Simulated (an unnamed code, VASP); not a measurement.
**Two plane-wave programs on SiO2**

The input INCAR:

```
PREC = Accurate
ENCUT = 520
EDIFF = 1E-6
ISMEAR = 0
SIGMA = 0.02
LREAL = False
LASPH = True
NELM = 100
ALGO = Normal
ISIF = 2
LWAVE = False
LCHARG = False
GGA = PE
NBANDS = 25
```

File KPOINTS:

```
Automatic mesh
0
Gamma
  6 6 8
```

Contents of POSCAR:

```
SiO2
1.0
    4.1773000000     -0.0696216667     -0.0696216667
   -0.0696216667      4.1773000000     -0.0696216667
   -0.0444200000     -0.0444200000      2.6652000000
Si O
2 4
Direct
    0.0000000000      0.0000000000      0.0000000000
    0.5000000000      0.5000000000      0.5000000000
    0.3059000000      0.3059000000      0.0000000000
    0.1941000000      0.8059000000      0.5000000000
    0.6941000000      0.6941000000      0.0000000000
    0.8059000000      0.1941000000      0.5000000000
```

Input for the unnamed code:

```yaml
crystal:
  lattice:
    - [4.1773, -0.06962166666666668, -0.06962166666666668]
    - [-0.06962166666666668, 4.1773, -0.06962166666666668]
    - [-0.04442000000000001, -0.04442000000000001, 2.6652]
  atoms:
    - { symbol: Si, position: [0.0, 0.0, 0.0] }
    - { symbol: Si, position: [0.5, 0.5, 0.5] }
    - { symbol: O, position: [0.3059, 0.3059, 0.0] }
    - { symbol: O, position: [0.1941, 0.8059, 0.5] }
    - { symbol: O, position: [0.6941, 0.6941, 0.0] }
    - { symbol: O, position: [0.8059, 0.1941, 0.5] }
basis:
  ecutwfc: 470.0
kpoints:
  mp_grid:
    grid: [6, 6, 8]
hamiltonian:
  xc: pbe
  pseudopotentials:
    kind: paw
scf:
  convergence:
    dr2_threshold: 1.0e-09
  occupations:
    method: gaussian
    width: 0.02
output:
  stress: true
```

Alike in both runs: task single point; functional PBE; k mesh 6 × 6 × 8; occupations gaussian, width 0.02 eV; no spin polarisation.

```csv
,VASP,unnamed code
version,VASP 6.6.1,unnamed code
potentials or method,"VASP PAW PBE potentials, release 64 (Si, O), cutoff 520 eV","plane waves, PAW"
valence electrons in the cell,32,32
```

The unnamed code gave:

```
pressure (GPa)                                                : 12.5
traceless stress, the component that is largest in VASP (GPa) : 11.16
```

Q: Estimate VASP's values.

A: Pressure (GPa): 12.7; traceless stress, the component that is largest in VASP (GPa): 11.17.

The unnamed code's warnings: stress scf threshold loose.
